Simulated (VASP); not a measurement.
Input of a VASP 6.6.1 run:

File INCAR:

```
SYSTEM = SrTiO3
  ALGO = Normal
  EDIFF = 1E-6
  ENCUT = 600
  GGA = PS
  GGA_COMPAT = .FALSE.
  ISIF = 2
  ISMEAR = -1
  LASPH = .TRUE.
  LCHARG = .FALSE.
  LREAL = .FALSE.
  LWAVE = .FALSE.
  NBANDS = 28
  NELM = 120
  PREC = Accurate
  SIGMA = 0.02
```

File KPOINTS:

```
k-points
0
G
  6 6 6
  0 0 0
```

The input POSCAR:

```
SrTiO3
1.0
    3.9311435352      0.0000000000      0.0000000000
    0.0000000000      3.9311435352      0.0000000000
    0.0000000000      0.0000000000      3.9311435352
Sr Ti O
1 1 3
Direct
    0.5000000000      0.5000000000      0.5000000000
    0.0000000000      0.0000000000      0.0000000000
    0.5000000000      0.0000000000      0.0000000000
    0.0000000000      0.5000000000      0.0000000000
    0.0000000000      0.0000000000      0.5000000000
```

Potentials or basis: VASP PAW PBE potentials, release 64 (Sr_sv, Ti_sv, O).

The run is started by

```sh
$ cat potpaw_PBE.64/Sr_sv/POTCAR potpaw_PBE.64/Ti_sv/POTCAR potpaw_PBE.64/O/POTCAR > POTCAR
$ mpirun -np 1 vasp_std > vasp.out
```

(1) Predict the band gap on the k mesh.

(2) What does it give for the pressure?

## Answers

(1) 1.77 eV (least direct gap 2.14 eV).

(2) -4.9 GPa.

Caveat: the cell stands under tension; the PAW data sets were made with another functional, which shifts forces and pressure a little.

The PBEsol single point behind this (5 atoms in its input) took 27 s of wall time on one MPI rank of Intel Xeon 8481C. The host was shared with other jobs.
